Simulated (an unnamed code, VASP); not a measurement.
B3P2 in VASP and in the unnamed code

The input INCAR:

```
  PREC = Accurate
  ENCUT = 600
  EDIFF = 1E-6
  ISMEAR = 0
  SIGMA = 0.1
  LREAL = False
  LASPH = True
  NELM = 100
  ALGO = Normal
  ISIF = 3
  LWAVE = False
  LCHARG = False
  GGA = PE
  IBRION = 2
  NSW = 100
  EDIFFG = -0.01
```

KPOINTS

```
regular mesh
0
Gamma
  6 6 12
```

POSCAR

```
B3P2
1.0
    5.9958051601      0.0000000000      0.0000000000
    0.0000000000      5.9958051601      0.0000000000
    0.0000000000      0.0000000000      3.1920788606
B P
6 4
Direct
    0.0000000000      0.0000000000      0.0000000000
    0.5000000000      0.5000000000      0.0000000000
    0.0951140164      0.5951140164      0.5000000000
    0.4048859836      0.0951140164      0.5000000000
    0.9048859836      0.4048859836      0.5000000000
    0.5951140164      0.9048859836      0.5000000000
    0.2197668258      0.7197668258      0.0000000000
    0.2802331742      0.2197668258      0.0000000000
    0.7802331742      0.2802331742      0.0000000000
    0.7197668258      0.7802331742      0.0000000000
```

Input for the unnamed code:

```yaml
crystal:
  lattice:
    - [5.9958051601, 0.0, 0.0]
    - [0.0, 5.9958051601, 0.0]
    - [0.0, 0.0, 3.1920788606]
  atoms:
    - { symbol: B, position: [0.0, 0.0, 0.0] }
    - { symbol: B, position: [0.5, 0.5, 0.0] }
    - { symbol: B, position: [0.0951140164, 0.5951140164, 0.5] }
    - { symbol: B, position: [0.4048859836, 0.0951140164, 0.5] }
    - { symbol: B, position: [0.9048859836, 0.4048859836, 0.5] }
    - { symbol: B, position: [0.5951140164, 0.9048859836, 0.5] }
    - { symbol: P, position: [0.2197668258, 0.7197668258, 0.0] }
    - { symbol: P, position: [0.2802331742, 0.2197668258, 0.0] }
    - { symbol: P, position: [0.7802331742, 0.2802331742, 0.0] }
    - { symbol: P, position: [0.7197668258, 0.7802331742, 0.0] }
basis:
  ecutwfc: 420
kpoints:
  mp_grid: { grid: [6, 6, 12] }
hamiltonian:
  xc: pbe
scf:
  occupations: { method: gaussian, width: 0.1 }
output:
  forces: true
  stress: true
  eigenvalues: true
relax:
  adjacent_minimum: "off"
  f_tol: 0.01
  max_steps: 80
  cell: { stress_tol: 0.05 }
```

Alike in both runs: task relaxation of cell and atoms; functional PBE; k mesh 6 × 6 × 12; occupations gaussian, width 0.1 eV; no spin polarisation.

```csv
,VASP,unnamed code
version,VASP 6.6.1,unnamed code
potentials or method,"VASP PAW PBE potentials, release 64 (B, P)","scalar-relativistic, plane waves, PAW"
plane-wave cutoff (eV),600,420
valence electrons in the cell,38,38
```

|  | VASP | unnamed code | unnamed code less VASP |
| --- | --- | --- | --- |
| gap on the k mesh at the Fermi level, each at its own relaxed structure (eV) | none | none | - |
| relaxed volume (Å³/atom) | 11.44 | 11.45 | +0.012 |
| relaxed length of the cell vector where the two differ most in proportion (Å) | 3.193 | 3.194 | +0.0013 |

A gap of «none» marks a metal or a gap that the smearing closes.

How long it took:

- unnamed code: 82 s of wall time on 1 thread of an Arm Neoverse V1, started by `dft run input.yaml --threads 1 --pin off --max-ram 2560MiB --backend cpu --events-out ev --progress --plain --runs-dir out`.

Each run was timed once on a host shared with other jobs, which can slow it. The unnamed code's time covers its whole relaxation, of 5 steps. The unnamed code was a development build.
